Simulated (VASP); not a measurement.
# InGa14As16 (a cell with a defect) in VASP: further runs

InGa14As16 (a cell with a defect) is run at these levels: PBE, LDA; tasks: single point.

Everything below comes from runs of VASP 6.6.1. Logs are shortened: lines on timing, memory, paths and dates and some standing lists are left out, and cuts for length are marked.

### 1 The cell of the first run

The cell holds a defect, 31 atoms: a = 9.812 Å, b = 9.812 Å, c = 9.812 Å, α = 109.47°, β = 109.47°, γ = 109.47°.

### 2 Single point, PBE

File INCAR:

```
PREC = Accurate ; ENCUT = 400
EDIFF = 1E-6 ; ISMEAR = -1
SIGMA = 0.01 ; LREAL = Auto
LASPH = T ; NELM = 120
ALGO = Normal ; ISIF = 2
LWAVE = F ; LCHARG = T
GGA = PE ; LELF = T
LVHAR = T ; NELECT = 278.0
NBANDS = 158 ; GGA_COMPAT = F
```

File KPOINTS:

```
Automatic mesh
0
Gamma
  1 1 1
  0.25 0.25 0.25
```

File POSCAR:

```
InGa14As16
1.0
   -5.6649742000      5.6649742000     -5.6649742000
    5.6649742000      5.6649742000      5.6649742000
    5.6649742000     -5.6649742000     -5.6649742000
In Ga As
1 14 16
Direct
   -0.0093874214     -0.0097342897      0.0024605584
    0.0055410667      0.2546475852      0.7436593445
   -0.0017175718      0.4887738059      0.5105149464
    0.0149831221      0.7609466253      0.2772505125
    0.2548560592      0.0053302979      0.7436344547
    0.2536533176      0.5124010980      0.2665774718
    0.2544973638      0.7519852429      0.0009209221
    0.4890239394     -0.0019838572      0.5104957936
    0.5126484071      0.2534692038      0.2665780014
    0.4974696090      0.4972240650     -0.0098438224
    0.4998088076      0.7394595901      0.7623957934
    0.7611859027      0.0147696171      0.2772155608
    0.7522092510      0.2541953324      0.0009004454
    0.7396437039      0.4995696185      0.7623444252
    0.7472380898      0.7470055203      0.4941368488
   -0.0031673578     -0.0033918072      0.7368486338
    0.0325862031      0.2534021249      0.5048878246
   -0.0018347833      0.5003785366      0.2627312054
    0.0031451158      0.7338427066      0.0130221246
    0.2536404314      0.0323286556      0.5048518138
    0.2640812557      0.2638525697      0.1466129360
    0.2532523449      0.5065107799      0.0067575771
    0.2487198441      0.7536972543      0.7507010358
    0.5006348484     -0.0020321364      0.2627439151
    0.5067489981      0.2530000048      0.0067376300
    0.4705460971      0.4703325039      0.7235418654
    0.5065970998      0.7557077665      0.5169680208
    0.7341245261      0.0028997484      0.0130209772
    0.7539031687      0.2484921291      0.7506993589
    0.7559691975      0.5063719443      0.5169629899
    0.7471944003      0.7469720692      0.2459602552
```

Potentials or basis: VASP PAW PBE potentials, release 64 (In_d, Ga_d, As).

Run with:

```console
> cat potpaw_PBE.64/In_d/POTCAR potpaw_PBE.64/Ga_d/POTCAR potpaw_PBE.64/As/POTCAR > POTCAR
> mpirun -np 1 vasp_std > vasp.out
```

OUTCAR:

```text
PREC = Accurate
   ENCUT = 400
   EDIFF = 1E-6
   ISMEAR = -1
   LREAL = Auto
   LASPH = T
   NELM = 120
   ISIF = 2
   GGA = PE
   NELECT = 278.0

 ion  position               nearest neighbor table
   1  0.991  0.990  0.002-  21 2.56  19 2.59  28 2.59  16 2.65
   2  0.006  0.255  0.744-  17 2.44  29 2.47  16 2.48  22 2.50
   3  0.998  0.489  0.511-  17 2.43  30 2.46  18 2.47  23 2.48
   4  0.015  0.761  0.277-  20 2.44  18 2.46  19 2.47  31 2.49
   5  0.255  0.005  0.744-  20 2.44  23 2.47  16 2.48  25 2.50
   6  0.254  0.512  0.267-  21 2.38  27 2.44  18 2.46  22 2.53
[... 8 lines left out ...]
  15  0.747  0.747  0.494-  16 2.43  31 2.43  30 2.47  27 2.47
  16  0.997  0.997  0.737-  15 2.43   5 2.48   2 2.48   1 2.65
  17  0.033  0.253  0.505-   3 2.43  12 2.44   2 2.44
  18  0.998  0.500  0.263-   6 2.46   4 2.46  13 2.47   3 2.47
  19  0.003  0.734  0.013-   7 2.46  14 2.46   4 2.47   1 2.59
  20  0.254  0.032  0.505-   8 2.43   4 2.44   5 2.44
  21  0.264  0.264  0.147-   9 2.38   6 2.38   1 2.56
  22  0.253  0.507  0.007-   7 2.42  10 2.48   2 2.50   6 2.53
  23  0.249  0.754  0.751-   7 2.44   5 2.47   3 2.48  11 2.48
  24  0.501  0.998  0.263-   9 2.46  12 2.46   7 2.47   8 2.47
  25  0.507  0.253  0.007-  13 2.42  10 2.48   5 2.50   9 2.53
  26  0.471  0.470  0.724-  14 2.44  11 2.44  10 2.45
  27  0.507  0.756  0.517-   6 2.44   8 2.46  15 2.47  11 2.49
  28  0.734  0.003  0.013-  13 2.46  11 2.46  12 2.47   1 2.59
  29  0.754  0.248  0.751-  13 2.44   2 2.47   8 2.48  14 2.48
  30  0.756  0.506  0.517-   9 2.44   3 2.46  15 2.47  14 2.49
  31  0.747  0.747  0.246-  15 2.43  10 2.47   4 2.49  12 2.49

  LATTYP: Found a body centered cubic cell.
 ALAT       =    11.3299484000

  Lattice vectors:

 A1 = (  -5.6649742000,   5.6649742000,  -5.6649742000)
 A2 = (   5.6649742000,   5.6649742000,   5.6649742000)
 A3 = (   5.6649742000,  -5.6649742000,  -5.6649742000)

Analysis of symmetry for initial positions (statically):
=====================================================================
 Subroutine PRICEL returns:
 Original cell was already a primitive cell.

 Routine SETGRP: Setting up the symmetry group for a
 body centered cubic supercell.

 Subroutine GETGRP returns: Found  1 space group operations
 (whereof  1 operations were pure point group operations)
 out of a pool of 48 trial point group operations.

The static configuration has the point symmetry C_1 .

Analysis of symmetry for dynamics (positions and initial velocities):
=====================================================================
 Subroutine PRICEL returns:
 Original cell was already a primitive cell.

 Routine SETGRP: Setting up the symmetry group for a
 body centered cubic supercell.

 Subroutine GETGRP returns: Found  1 space group operations
 (whereof  1 operations were pure point group operations)
 out of a pool of 48 trial point group operations.

The dynamic configuration has the point symmetry C_1 .

 Subroutine INISYM returns: Found  1 space group operations
 (whereof  1 operations are pure point group operations),
 and found     1 'primitive' translations

----------------------------------------------------------------------------------------

                                     Primitive cell

  volume of cell :     727.1999

  direct lattice vectors                    reciprocal lattice vectors
    -5.664974200  5.664974200 -5.664974200     0.000000000  0.088261655 -0.088261655
     5.664974200  5.664974200  5.664974200     0.088261655  0.088261655  0.000000000
     5.664974200 -5.664974200 -5.664974200     0.088261655  0.000000000 -0.088261655

  length of vectors
     9.812023138  9.812023138  9.812023138     0.124820830  0.124820830  0.124820830

  position of ions in fractional coordinates (direct lattice)
     0.990612579  0.990265710  0.002460558
     0.005541067  0.254647585  0.743659345
     0.998282428  0.488773806  0.510514946
     0.014983122  0.760946625  0.277250512
     0.254856059  0.005330298  0.743634455
     0.253653318  0.512401098  0.266577472
[... 23 lines left out ...]
     0.755969198  0.506371944  0.516962990
     0.747194400  0.746972069  0.245960255

  ion indices of the primitive-cell ions
   primitive index   ion index
                 1           1
                 2           2
                 3           3
                 4           4
                 5           5
                 6           6
[... 23 lines left out ...]
                30          30
                31          31

----------------------------------------------------------------------------------------

 KPOINTS: Automatic mesh

Automatic generation of k-mesh.
 Grid dimensions read from file:
 generate k-points for:    1    1    1

 Generating k-lattice:

  Cartesian coordinates                     Fractional coordinates (reciprocal lattice)
     0.000000000  0.088261655 -0.088261655     1.000000000  0.000000000  0.000000000
     0.088261655  0.088261655  0.000000000     0.000000000  1.000000000  0.000000000
     0.088261655  0.000000000 -0.088261655     0.000000000  0.000000000  1.000000000

  Length of vectors
     0.124820830  0.124820830  0.124820830

  Shift w.r.t. Gamma in fractional coordinates (k-lattice)
     0.250000000  0.250000000  0.250000000

 Subroutine IBZKPT returns following result:
 ===========================================

 Found      1 irreducible k-points:

 Following reciprocal coordinates:
            Coordinates               Weight
  0.250000  0.250000  0.250000      2.000000
   k-points           NKPTS =      1   k-points in BZ     NKDIM =      1   number of bands    NBANDS=    158
   number of dos      NEDOS =    301   number of ions     NIONS =     31
   total plane-waves  NPLWV = 262144
   dimension x,y,z NGX =    64 NGY =   64 NGZ =   64
   dimension x,y,z NGXF=   128 NGYF=  128 NGZF=  128
   ions per type =               1  14  16
   NGX,Y,Z   is equivalent  to a cutoff of  10.84, 10.84, 10.84 a.u.
   NGXF,Y,Z  is equivalent  to a cutoff of  21.69, 21.69, 21.69 a.u.
 SYSTEM =  unknown system
   PREC   = accura    normal or accurate (medium, high low for compatibility)
   ISTART =      0    job   : 0-new  1-cont  2-samecut
   ICHARG =      2    charge: 1-file 2-atom 10-const
   ISPIN  =      1    spin polarized calculation?
   LNONCOLLINEAR =      F non collinear calculations
   LSORBIT =      F    spin-orbit coupling
   LASPH  =      T    aspherical Exc in radial PAW
   ENCUT  =  400.0 eV  29.40 Ry    5.42 a.u.  16.00 16.00 16.00*2*pi/ulx,y,z
   NELM   =    120;   NELMIN=  2; NELMDL= -5     # of ELM steps
   EDIFF  = 0.1E-05   stopping-criterion for ELM
   LREAL  =      T    real-space projection
   EDIFFG = 0.1E-04   stopping-criterion for IOM
   NSW    =      0    number of steps for IOM
   IBRION =     -1    ionic relax: 0-MD 1-quasi-New 2-CG
   NFREE  =      0    steps in history (QN), initial steepest desc. (CG)
   ISIF   =      2    stress and relaxation
   ISYM   =      2    0-nonsym 1-usesym 2-fastsym
   POTIM  = 0.5000    time-step for ionic-motion
   TEBEG  =    0.0;   TEEND  =   0.0 temperature during run
   PSTRESS=    0.0 pullay stress
   NELECT =     278.0000    total number of electrons
   NUPDOWN=      -1.0000    fix difference up-down
   EMIN   =  10.00;   EMAX   =-10.00  energy-range for DOS
   EFERMI =   0.00;   METHOD = LEGACY
   ISMEAR =    -1;   SIGMA  =   0.01  broadening in eV -4-tet -1-fermi 0-gaus
   EFERMI_NEDOS =   21; number of points for ismear=-14 and -15
   IALGO  =     38    algorithm
   IMIX   =      4    mixing-type and parameters
     AMIX     =   0.40;   BMIX     =  1.00
     AMIX_MAG =   1.60;   BMIX_MAG =  1.00
  volume/ion in A,a.u.               =      23.46       158.30
  Fermi-wavevector in a.u.,A,eV,Ry     =   1.188152  2.245281 19.207400  1.411704
  Thomas-Fermi vector in A             =   2.324287
   LORBIT       =      0    0 simple, 1 ext, 2 COOP (PROOUT), +10 PAW based schemes
   GGA     = PE    functional components
   LHFCALC =     F    Hartree Fock is set to
   AEXX    =    0.0000 exact exchange contribution
   IVDW    =     0    specifies the selected vdW correction
   LEPSILON=     F    determine dielectric tensor
   LRPA    =     F    only Hartree local field effects (RPA)
 non-spin polarized calculation
  energy-cutoff  :      400.00
  volume of cell :      727.20
 maximum number of plane-waves:     13172
 NGX is ok and might be reduce to    64
   NGX = 31   NGY = 31   NGZ = 31

 number of electron     278.0000002 magnetization

 Free energy of the ion-electron system (eV)
  ---------------------------------------------------
  ext. energy  EPLUGINS =         0.00000000
  ---------------------------------------------------
  free energy    TOTEN  =      -111.05296067 eV

  energy without entropy =     -111.05296067  energy(sigma->0) =     -111.05296067

 E-fermi :   4.0485     XC(G=0):  -9.5254

 val. band max:        3.8073301131   @ k =   0.2500   0.2500   0.2500
 cond. band min:       5.2496354349   @ k =   0.2500   0.2500   0.2500
 fundamental gap:      1.4423053218
 Fermi energy:         4.0484785154

 k-point     1 :       0.2500    0.2500    0.2500
  band No.  band energies     occupation
      1     -11.1505      2.00000
      2     -11.1489      2.00000
      3     -11.1456      2.00000
      4     -11.1282      2.00000
      5     -11.1272      2.00000
      6     -11.1252      2.00000
[... 143 lines left out ...]
    150       5.9972      0.00000
    151       6.0619      0.00000
 [bands above 151 left out]

------------------------ aborting loop because EDIFF is reached ----------------------------------------

  FORCE on cell =-STRESS in cart. coord.  units (eV):
  Direction    XX          YY          ZZ          XY          YZ          ZX
  --------------------------------------------------------------------------------------
  -------------------------------------------------------------------------------------
  Total       41.2704639     41.6330216     41.2703830      0.8171138     -0.8077788      2.2617926
  in kB       90.9276846     91.7264770     90.9275064      1.8002769     -1.7797099      4.9832143
  external PRESSURE =      91.1938894 kB  Pullay stress =       0.0000000 kB

 VOLUME and BASIS-vectors are now :
 -----------------------------------------------------------------------------
  energy-cutoff  :      400.00
  volume of cell :      727.20
      direct lattice vectors                 reciprocal lattice vectors
    -5.664974200  5.664974200 -5.664974200     0.000000000  0.088261655 -0.088261655
     5.664974200  5.664974200  5.664974200     0.088261655  0.088261655  0.000000000
     5.664974200 -5.664974200 -5.664974200     0.088261655  0.000000000 -0.088261655

 POSITION                                       TOTAL-FORCE (eV/Angst)
 -----------------------------------------------------------------------------------
      0.01197     11.20769     -0.01590         0.106873     -0.015752     -0.099064
      5.62399     -2.73885     -2.80163        -0.014596     -0.004791      0.006652
      0.00570      5.53208     -5.77841         0.011094     -0.011885     -0.003656
      5.79648      2.82500      2.65525        -0.005597     -0.005230      0.001123
      2.79911     -2.73872     -5.62623        -0.007267     -0.005171      0.014046
      2.97595      2.82952     -0.04435        -0.035390      0.011190      0.043997
[... 23 lines left out ...]
      1.51462      4.22255     -4.34254         0.014821      0.039991     -0.006365
      1.39210      7.07106     -1.39462        -0.013103     -0.002727      0.012076
 -----------------------------------------------------------------------------------
    total drift:                                0.017386      0.022693     -0.022627

  FREE ENERGIE OF THE ION-ELECTRON SYSTEM (eV)
  ---------------------------------------------------
  free  energy   TOTEN  =      -111.0529606734 eV

  energy  without entropy=     -111.0529606734  energy(sigma->0) =     -111.05296067
```

Wall time 3.6 min (1 thread of Intel Xeon 8259CL, shared host); peak memory 0.61 GiB.

Results:

* Free energy: -111.0530 eV
* Largest force: 0.147 eV/Å

Forces in eV/Å, atoms in the order of the input:
```
In   0.107 -0.016 -0.099
Ga  -0.015 -0.005  0.007
Ga   0.011 -0.012 -0.004
Ga  -0.006 -0.005  0.001
Ga  -0.007 -0.005  0.014
Ga  -0.035  0.011  0.044
Ga   0.014 -0.001  0.006
Ga   0.005 -0.012 -0.011
Ga  -0.045  0.010  0.035
Ga  -0.003  0.027  0.003
Ga  -0.013 -0.005 -0.002
Ga   0.001 -0.006  0.004
Ga  -0.004  0.000 -0.013
Ga   0.004 -0.005  0.010
Ga   0.006 -0.016 -0.006
As   0.011 -0.020 -0.011
As  -0.026  0.005 -0.004
As  -0.023 -0.014  0.002
As  -0.011  0.001 -0.007
As   0.005  0.005  0.026
As   0.006 -0.036 -0.011
As   0.019  0.005  0.008
As   0.014  0.013  0.005
As  -0.001 -0.010  0.023
As  -0.008  0.008 -0.020
As  -0.015 -0.016  0.015
As   0.007  0.041 -0.011
As   0.004  0.007  0.004
As  -0.005  0.012 -0.013
As   0.015  0.040 -0.006
As  -0.013 -0.003  0.012
```

Levels at points of the mesh, in eV from the Fermi level:
```csv
k point,band 135,band 136,band 137,band 138,band 139,band 140,band 141,band 142,band 143,band 144
"(0.25, 0.25, 0.25)",-0.78,-0.74,-0.39,-0.38,-0.24,1.20,1.21,1.31,1.52,1.71
```

Caveat: the k points lie up to 0.78 Å⁻¹ apart; the cell carries a net charge on a neutralising background, which shifts energy and pressure; the cell is charged against a uniform background, so pressure and absolute levels hang on convention; spin-orbit coupling is left out, which moves the levels of the heavy elements.

### 3 Single point, PBE

File INCAR:

```
PREC = Accurate ; ENCUT = 400
EDIFF = 1E-6 ; ISMEAR = -1
SIGMA = 0.01 ; LREAL = Auto
LASPH = True ; NELM = 120
ALGO = Normal ; ISIF = 2
LWAVE = False ; LCHARG = True
GGA = PE ; LELF = True
LVHAR = True ; NELECT = 278.0
NBANDS = 158 ; GGA_COMPAT = False
```

KPOINTS is that of step 2.

File POSCAR:

```
InGa14As16
1.0
   -5.6649742000      5.6649742000     -5.6649742000
    5.6649742000      5.6649742000      5.6649742000
    5.6649742000     -5.6649742000     -5.6649742000
In Ga As
1 14 16
Direct
    0.0478222831      0.0478235188      0.1743054717
    0.0064927039      0.2395512234      0.7407780427
    0.0045189085      0.4892271178      0.5111503420
    0.0070461045      0.7384995681      0.2665507285
    0.2395626974      0.0064776111      0.7407772484
    0.2634821355      0.5177273358      0.2558933984
    0.2476291066      0.7562283337     -0.0039580939
    0.4892355026      0.0045118476      0.5111546669
    0.5177354559      0.2634711028      0.2558931336
    0.5002227548      0.5002136638     -0.0141170105
    0.5042883514      0.7391141340      0.7563561366
    0.7385000094      0.0070311000      0.2665492281
    0.7562369834      0.2476238109     -0.0039573878
    0.7391247254      0.5042780248      0.7563583432
    0.7650501745      0.7650405539      0.5060911840
    0.0011012407      0.0010900314      0.7759190677
    0.0156944228      0.2390136216      0.4912579302
    0.0038533273      0.4880749501      0.2587907638
   -0.0001169467      0.7408860750      0.0149119832
    0.2390272139      0.0156926575      0.4912667563
    0.2552344369      0.2552260520      0.1416245638
    0.2516909962      0.5093031139     -0.0055475981
    0.2542394633      0.7587978953      0.7490531025
    0.4880783923      0.0038421181      0.2587911168
    0.5093107044      0.2516808461     -0.0055473333
    0.4669780314      0.4669677048      0.7154458885
    0.5112253645      0.7616392145      0.5127958041
    0.7408866928     -0.0001246255      0.0149121597
    0.7588111346      0.2542299310      0.7490536321
    0.7616475111      0.5112153909      0.5127962454
    0.7471335880      0.7471241440      0.2449892005
```

Potentials or basis: VASP PAW PBE potentials, release 64 (In_d, Ga_d, As).

Run with:

```console
> cat potpaw_PBE.64/In_d/POTCAR potpaw_PBE.64/Ga_d/POTCAR potpaw_PBE.64/As/POTCAR > POTCAR
> mpirun -np 1 vasp_std > vasp.out
```

It took 4.6 min on 1 thread of Intel Xeon 8259CL, shared host; peak memory 0.61 GiB.

It converged, with:

| Item | Value |
| --- | --- |
| Free energy | -110.6295 eV |
| Largest force | 0.035 eV/Å |

Forces on the atoms (eV/Å):
```
In   0.011 -0.005 -0.011
Ga   0.002  0.003  0.002
Ga   0.002  0.000  0.001
Ga  -0.002 -0.004 -0.002
Ga  -0.002  0.003 -0.002
Ga   0.004  0.002  0.001
Ga   0.000  0.001  0.002
Ga  -0.001  0.000 -0.002
Ga  -0.001  0.002 -0.004
Ga   0.001 -0.001 -0.001
Ga   0.001  0.002  0.000
Ga   0.002 -0.004  0.002
Ga  -0.002  0.001  0.000
Ga   0.000  0.002 -0.001
Ga  -0.001  0.001  0.002
As   0.012 -0.013 -0.013
As  -0.006  0.007 -0.012
As   0.010 -0.006 -0.011
As  -0.002  0.004  0.009
As   0.012  0.006  0.006
As  -0.012  0.008  0.013
As  -0.009  0.000  0.000
As   0.000  0.011  0.002
As   0.011 -0.005 -0.011
As   0.000  0.000  0.010
As  -0.021 -0.020  0.020
As   0.000 -0.003 -0.003
As  -0.009  0.004  0.003
As  -0.002  0.010  0.001
As   0.004 -0.003  0.000
As  -0.004 -0.001  0.005
```

Levels at points of the mesh, in eV from the Fermi level:
| k point | band 135 | band 136 | band 137 | band 138 | band 139 | band 140 | band 141 | band 142 | band 143 | band 144 |
| --- | --- | --- | --- | --- | --- | --- | --- | --- | --- | --- |
| (0.25, 0.25, 0.25) | -0.81 | -0.79 | -0.59 | -0.51 | -0.27 | 0.55 | 1.07 | 1.17 | 1.26 | 1.53 |

Caveat: the k points lie up to 0.78 Å⁻¹ apart; the cell carries a net charge on a neutralising background, which shifts energy and pressure; the cell is charged against a uniform background, so pressure and absolute levels hang on convention; spin-orbit coupling is left out, which moves the levels of the heavy elements.

(Continued in part 2 of 2.)
